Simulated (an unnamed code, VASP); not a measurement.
**SrO: VASP beside the unnamed code**

The input INCAR:

```
PREC = Accurate ; ENCUT = 600
EDIFF = 1E-6 ; ISMEAR = 0
SIGMA = 0.1 ; LREAL = False
LASPH = True ; NELM = 120
ALGO = Normal ; ISIF = 2
LWAVE = False ; LCHARG = True
GGA = PE ; LELF = True
LVHAR = True ; NBANDS = 24
GGA_COMPAT = False
```

The input KPOINTS:

```
regular mesh
0
Gamma
  6 6 4
```

POSCAR

```
SrO
1.0
    3.5532880900      0.0000000000      0.0000000000
   -1.7766440500      3.0772377500      0.0000000000
    0.0000000000      0.0000000000      6.2173039800
Sr O
2 2
Direct
    0.3333333300      0.6666666700      0.2500000000
    0.6666666700      0.3333333300      0.7500000000
    0.0000000000      0.0000000000      0.0000000000
    0.0000000000      0.0000000000      0.5000000000
```

Input for the unnamed code:

```yaml
crystal:
  lattice:
    - [3.55328809, 0.0, 0.0]
    - [-1.77664405, 3.07723775, 0.0]
    - [0.0, 0.0, 6.21730398]
  atoms:
    - { symbol: Sr, position: [0.33333333, 0.66666667, 0.25] }
    - { symbol: Sr, position: [0.66666667, 0.33333333, 0.75] }
    - { symbol: O, position: [0.0, 0.0, 0.0] }
    - { symbol: O, position: [0.0, 0.0, 0.5] }
basis:
  ecutwfc: 420
kpoints:
  mp_grid: { grid: [6, 6, 4] }
hamiltonian:
  xc: pbe
  pseudopotentials: { kind: paw, paw: { folder: soft_1 } }
scf:
  occupations: { method: gaussian, width: 0.1 }
output:
  forces: true
  stress: true
  eigenvalues: true
```

Alike in both runs: task single point; functional PBE; k mesh 6 × 6 × 4; occupations gaussian, width 0.1 eV; no spin polarisation.

|  | VASP | unnamed code |
| --- | --- | --- |
| version | VASP 6.6.1 | unnamed code |
| potentials or method | VASP PAW PBE potentials, release 64 (Sr_sv, O) | scalar-relativistic, plane waves, PAW |
| plane-wave cutoff (eV) | 600 | 420 |
| valence electrons in the cell | 32 | 32 |

```tsv
	VASP	unnamed code	unnamed code less VASP
gap on the k mesh at the Fermi level (eV)	3.06	3.08	+0.022
least direct gap on the mesh (eV)	3.08	3.08	+0.003
pressure (GPa)	1.9	1.5	-0.46
traceless stress, the component that is largest in VASP (GPa)	-0.16	-0.15	+0.009
```

With one functional, cell and mesh, what is left measures potentials, basis and numerics.

Cost of the runs:

- unnamed code: 1.5 s of wall time on 2 threads of an Intel Xeon Platinum 8259CL (Skylake/Cascade Lake), started by `dft run input.yaml --threads 2 --pin off --max-ram 5120MiB --backend cpu --events-out ev --progress --plain --runs-dir out`.

Each run was timed once on a host shared with other jobs, which can slow it. A time includes anything else that the run computed. The unnamed code was a development build.
